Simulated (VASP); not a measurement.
# TaN (Fm-3m) in VASP: further runs

TaN is run at these levels: LDA; tasks: single point, relaxation of cell and atoms.

All numbers are computed with VASP 6.6.1; they aren't measurements. Logs are shortened: lines on timing, memory, paths and dates and some standing lists are left out, and cuts for length are marked.

## 1. The cell of the first run

The structure is cubic, space group Fm-3m (No. 225). Conventional cell: a = 4.348 Å, b = 4.348 Å, c = 4.348 Å, α = 90.00°, β = 90.00°, γ = 90.00°. Ta (site symmetry m-3m) has 6 N at 2.17 Å within 2.9 Å. Within 2.9 Å of N (site symmetry m-3m) lie 6 Ta at 2.17 Å.

## 2. Single point, LDA

Contents of INCAR:

```
SYSTEM = TaN
PREC = Accurate
ENCUT = 600
EDIFF = 1E-6
ISMEAR = 0
SIGMA = 0.1
LREAL = .FALSE.
LASPH = .TRUE.
NELM = 120
ALGO = Normal
ISIF = 2
LWAVE = .FALSE.
LCHARG = .FALSE.
GGA = CA
NBANDS = 15
GGA_COMPAT = .FALSE.
```

Contents of KPOINTS:

```
regular mesh
0
G
  16 16 16
  0 0 0
```

Contents of POSCAR:

```
TaN
1.0
    0.0000000000      2.1738402937      2.1738402937
    2.1738402937      0.0000000000      2.1738402937
    2.1738402937      2.1738402937      0.0000000000
Ta N
1 1
Direct
    0.0000000000      0.0000000000      0.0000000000
    0.5000000000      0.5000000000      0.5000000000
```

Potentials or basis: VASP PAW LDA potentials, release 64 (Ta_pv, N).

Started as:

```bash
$ cat potpaw_LDA.64/Ta_pv/POTCAR potpaw_LDA.64/N/POTCAR > POTCAR
$ mpirun -np 1 vasp_std > vasp.out
```

OUTCAR:

```text
SYSTEM = TaN
   PREC = Accurate
   ENCUT = 600
   EDIFF = 1E-6
   ISMEAR = 0
   LREAL = .FALSE.
   LASPH = .TRUE.
   NELM = 120
   ISIF = 2
   GGA = CA

 ion  position               nearest neighbor table
   1  0.000  0.000  0.000-   2 2.17   2 2.17   2 2.17   2 2.17   2 2.17   2 2.17
   2  0.500  0.500  0.500-   1 2.17   1 2.17   1 2.17   1 2.17   1 2.17   1 2.17

  LATTYP: Found a face centered cubic cell.
 ALAT       =     4.3476805874

  Lattice vectors:

 A1 = (   0.0000000000,   2.1738402937,   2.1738402937)
 A2 = (   2.1738402937,   0.0000000000,   2.1738402937)
 A3 = (   2.1738402937,   2.1738402937,   0.0000000000)

Analysis of symmetry for initial positions (statically):
=====================================================================
 Subroutine PRICEL returns:
 Original cell was already a primitive cell.

 Routine SETGRP: Setting up the symmetry group for a
 face centered cubic supercell.

 Subroutine GETGRP returns: Found 48 space group operations
 (whereof 48 operations were pure point group operations)
 out of a pool of 48 trial point group operations.

The static configuration has the point symmetry O_h .

Analysis of symmetry for dynamics (positions and initial velocities):
=====================================================================
 Subroutine PRICEL returns:
 Original cell was already a primitive cell.

 Routine SETGRP: Setting up the symmetry group for a
 face centered cubic supercell.

 Subroutine GETGRP returns: Found 48 space group operations
 (whereof 48 operations were pure point group operations)
 out of a pool of 48 trial point group operations.

The dynamic configuration has the point symmetry O_h .

 Subroutine INISYM returns: Found 48 space group operations
 (whereof 48 operations are pure point group operations),
 and found     1 'primitive' translations

----------------------------------------------------------------------------------------

                                     Primitive cell

  volume of cell :      20.5453

  direct lattice vectors                    reciprocal lattice vectors
     0.000000000  2.173840294  2.173840294    -0.230007697  0.230007697  0.230007697
     2.173840294  0.000000000  2.173840294     0.230007697 -0.230007697  0.230007697
     2.173840294  2.173840294  0.000000000     0.230007697  0.230007697 -0.230007697

  length of vectors
     3.074274426  3.074274426  3.074274426     0.398385018  0.398385018  0.398385018

  position of ions in fractional coordinates (direct lattice)
     0.000000000  0.000000000  0.000000000
     0.500000000  0.500000000  0.500000000

  ion indices of the primitive-cell ions
   primitive index   ion index
                 1           1
                 2           2

----------------------------------------------------------------------------------------

 KPOINTS: regular mesh

Automatic generation of k-mesh.
 Grid dimensions read from file:
 generate k-points for:   16   16   16

 Generating k-lattice:

  Cartesian coordinates                     Fractional coordinates (reciprocal lattice)
    -0.014375481  0.014375481  0.014375481     0.062500000  0.000000000  0.000000000
     0.014375481 -0.014375481  0.014375481     0.000000000  0.062500000  0.000000000
     0.014375481  0.014375481 -0.014375481     0.000000000  0.000000000  0.062500000

  Length of vectors
     0.024899064  0.024899064  0.024899064

  Shift w.r.t. Gamma in fractional coordinates (k-lattice)
     0.000000000  0.000000000  0.000000000

 Subroutine IBZKPT returns following result:
 ===========================================

 Found    145 irreducible k-points:

 Following reciprocal coordinates:
            Coordinates               Weight
  0.000000  0.000000  0.000000      1.000000
  0.062500  0.000000  0.000000      8.000000
  0.125000  0.000000  0.000000      8.000000
  0.187500  0.000000  0.000000      8.000000
  0.250000  0.000000  0.000000      8.000000
  0.312500  0.000000  0.000000      8.000000
[... 16 lines left out ...]
 -0.125000  0.062500  0.000000     24.000000
 -0.062500  0.062500  0.000000     12.000000
 [... further k-points ...]
   k-points           NKPTS =    145   k-points in BZ     NKDIM =    145   number of bands    NBANDS=     15
   number of dos      NEDOS =    301   number of ions     NIONS =      2
   total plane-waves  NPLWV =  21952
   dimension x,y,z NGX =    28 NGY =   28 NGZ =   28
   dimension x,y,z NGXF=    56 NGYF=   56 NGZF=   56
   ions per type =               1   1
   NGX,Y,Z   is equivalent  to a cutoff of  15.14, 15.14, 15.14 a.u.
   NGXF,Y,Z  is equivalent  to a cutoff of  30.28, 30.28, 30.28 a.u.
 SYSTEM =  TaN
   PREC   = accura    normal or accurate (medium, high low for compatibility)
   ISTART =      0    job   : 0-new  1-cont  2-samecut
   ICHARG =      2    charge: 1-file 2-atom 10-const
   ISPIN  =      1    spin polarized calculation?
   LNONCOLLINEAR =      F non collinear calculations
   LSORBIT =      F    spin-orbit coupling
   LASPH  =      T    aspherical Exc in radial PAW
   ENCUT  =  600.0 eV  44.10 Ry    6.64 a.u.   6.14  6.14  6.14*2*pi/ulx,y,z
   NELM   =    120;   NELMIN=  2; NELMDL= -5     # of ELM steps
   EDIFF  = 0.1E-05   stopping-criterion for ELM
   LREAL  =      F    real-space projection
   EDIFFG = 0.1E-04   stopping-criterion for IOM
   NSW    =      0    number of steps for IOM
   IBRION =     -1    ionic relax: 0-MD 1-quasi-New 2-CG
   NFREE  =      0    steps in history (QN), initial steepest desc. (CG)
   ISIF   =      2    stress and relaxation
   ISYM   =      2    0-nonsym 1-usesym 2-fastsym
   POTIM  = 0.5000    time-step for ionic-motion
   TEBEG  =    0.0;   TEEND  =   0.0 temperature during run
   PSTRESS=    0.0 pullay stress
   NELECT =      16.0000    total number of electrons
   NUPDOWN=      -1.0000    fix difference up-down
   EMIN   =  10.00;   EMAX   =-10.00  energy-range for DOS
   EFERMI =   0.00;   METHOD = LEGACY
   ISMEAR =     0;   SIGMA  =   0.10  broadening in eV -4-tet -1-fermi 0-gaus
   EFERMI_NEDOS =   21; number of points for ismear=-14 and -15
   IALGO  =     38    algorithm
   IMIX   =      4    mixing-type and parameters
     AMIX     =   0.40;   BMIX     =  1.00
     AMIX_MAG =   1.60;   BMIX_MAG =  1.00
  volume/ion in A,a.u.               =      10.27        69.32
  Fermi-wavevector in a.u.,A,eV,Ry     =   1.506181  2.846270 30.865925  2.268581
  Thomas-Fermi vector in A             =   2.616932
   LORBIT       =      0    0 simple, 1 ext, 2 COOP (PROOUT), +10 PAW based schemes
   GGA     = CA    functional components
   LHFCALC =     F    Hartree Fock is set to
   AEXX    =    0.0000 exact exchange contribution
   IVDW    =     0    specifies the selected vdW correction
   LEPSILON=     F    determine dielectric tensor
   LRPA    =     F    only Hartree local field effects (RPA)
 non-spin polarized calculation
 Gauss-broadening in eV      SIGMA  =   0.10
  energy-cutoff  :      600.00
  volume of cell :       20.55
 maximum number of plane-waves:       701
 NGX is ok and might be reduce to    28

 number of electron      16.0000001 magnetization

 Free energy of the ion-electron system (eV)
  ---------------------------------------------------
  ext. energy  EPLUGINS =         0.00000000
  ---------------------------------------------------
  free energy    TOTEN  =       -24.14802379 eV

  energy without entropy =      -24.14251614  energy(sigma->0) =      -24.14526997

 E-fermi :   9.7892     XC(G=0): -13.8488

 val. band max:        9.7769444391   @ k =  -0.3125   0.3750   0.1875
 cond. band min:       9.7954444527   @ k =  -0.3125   0.3125   0.1250
 fundamental gap:      0.0185000137
 Fermi energy:         9.7891945682

 k-point     1 :       0.0000    0.0000    0.0000
  band No.  band energies     occupation
      1     -25.6960      2.00000
      2     -25.6960      2.00000
      3     -25.6960      2.00000
      4      -9.0928      2.00000
      5       5.9315      2.00000
      6       5.9315      2.00000
      7       5.9315      2.00000
      8       7.5681      2.00000
      9       7.5681      2.00000
     10       7.5681      2.00000
     11       9.8032      0.84332
     12       9.8032      0.84332
     13      11.8321      0.00000
     14      19.2955      0.00000
     15      21.2772      0.00000

 k-point     2 :       0.0625    0.0000    0.0000
  band No.  band energies     occupation
      1     -25.7372      2.00000
      2     -25.6996      2.00000
      3     -25.6996      2.00000
      4      -8.9887      2.00000
      5       5.4058      2.00000
      6       5.5629      2.00000
      7       5.5629      2.00000
      8       7.7353      2.00000
      9       7.7353      2.00000
     10       7.8206      2.00000
     11      10.2240      0.00000
     12      10.2240      0.00000
     13      12.1092      0.00000
     14      19.6036      0.00000
     15      21.2772      0.00000

 k-point     3 :       0.1250    0.0000    0.0000
  band No.  band energies     occupation
      1     -25.8529      2.00000
      2     -25.7100      2.00000
      3     -25.7100      2.00000
      4      -8.6884      2.00000
      5       4.3517      2.00000
      6       4.8133      2.00000
      7       4.8133      2.00000
      8       8.1189      2.00000
      9       8.1189      2.00000
     10       8.1939      2.00000
     11      11.2357      0.00000
     12      11.2357      0.00000
     13      12.8232      0.00000
     14      20.4595      0.00000
     15      21.2770      0.00000
[... 343 lines left out ...]
 k-point    23 :      -0.1250    0.0625    0.0000
  band No.  band energies     occupation
      1     -25.9199      2.00000
      2     -25.7464      2.00000
      3     -25.7047      2.00000
      4      -8.4730      2.00000
      5       3.6798      2.00000
      6       4.2294      2.00000
      7       4.7398      2.00000
      8       8.0588      2.00000
      9       8.3179      2.00000
     10       8.9226      2.00000
     11      10.9423      0.00000
     12      12.3902      0.00000
     13      13.4461      0.00000
     14      21.0628      0.00000
     15      21.2769      0.00000

 k-point    24 :      -0.0625    0.0625    0.0000
  band No.  band energies     occupation
      1     -25.7942      2.00000
      2     -25.7217      2.00000
      3     -25.6982      2.00000
      4      -8.8213      2.00000
      5       4.6916      2.00000
      6       4.9791      2.00000
      7       5.3459      2.00000
      8       7.7499      2.00000
      9       8.0000      2.00000
     10       8.3141      2.00000
     11      10.2826      0.00000
     12      11.1652      0.00000
     13      12.5893      0.00000
     14      20.0936      0.00000
     15      21.2771      0.00000

 [... further k-points ...]

------------------------ aborting loop because EDIFF is reached ----------------------------------------

  FORCE on cell =-STRESS in cart. coord.  units (eV):
  Direction    XX          YY          ZZ          XY          YZ          ZX
  --------------------------------------------------------------------------------------
  -------------------------------------------------------------------------------------
  Total        0.2845206      0.2845206      0.2845206     -0.0000000      0.0000000     -0.0000000
  in kB       22.1876581     22.1876581     22.1876581     -0.0000000      0.0000000     -0.0000000
  external PRESSURE =      22.1876581 kB  Pullay stress =       0.0000000 kB

 VOLUME and BASIS-vectors are now :
 -----------------------------------------------------------------------------
  energy-cutoff  :      600.00
  volume of cell :       20.55
      direct lattice vectors                 reciprocal lattice vectors
     0.000000000  2.173840294  2.173840294    -0.230007697  0.230007697  0.230007697
     2.173840294  0.000000000  2.173840294     0.230007697 -0.230007697  0.230007697
     2.173840294  2.173840294  0.000000000     0.230007697  0.230007697 -0.230007697

 POSITION                                       TOTAL-FORCE (eV/Angst)
 -----------------------------------------------------------------------------------
      0.00000      0.00000      0.00000         0.000000      0.000000      0.000000
      2.17384      2.17384      2.17384         0.000000      0.000000      0.000000
 -----------------------------------------------------------------------------------
    total drift:                                0.000000      0.000000      0.000000

  FREE ENERGIE OF THE ION-ELECTRON SYSTEM (eV)
  ---------------------------------------------------
  free  energy   TOTEN  =       -24.1480237909 eV

  energy  without entropy=      -24.1425161437  energy(sigma->0) =      -24.14526997
```

Run time: 40 s. Hardware: 1 thread of Intel Xeon (Emerald Rapids), shared host; peak memory 0.19 GiB.

Results:

* Free energy: -24.1480 eV
* Pressure: 2.2 GPa
* Band gap on the k mesh: zero (bands 8 and 9 overlap by 4.22 eV)

Levels at points of the mesh, in eV from the Fermi level:
```
           k point  band 5  band 6  band 7  band 8  band 9  band 10  band 11  band 12
(0.00, 0.00, 0.00)   -3.86   -3.86   -3.86   -2.22   -2.22    -2.22     0.01     0.01
(0.50, 0.00, 0.00)  -10.61   -7.81   -7.81    2.00    2.00     2.12     4.08     7.88
(0.50, 0.50, 0.00)   -6.59   -5.70   -4.64   -4.64    2.17     3.74     3.74     5.00
```

Caveat: spin-orbit coupling is left out, which moves the levels of the heavy elements.

(Part 1 of 2 ends here.)

The gap in the log of VASP goes by the Fermi energy; the results here count the filled bands.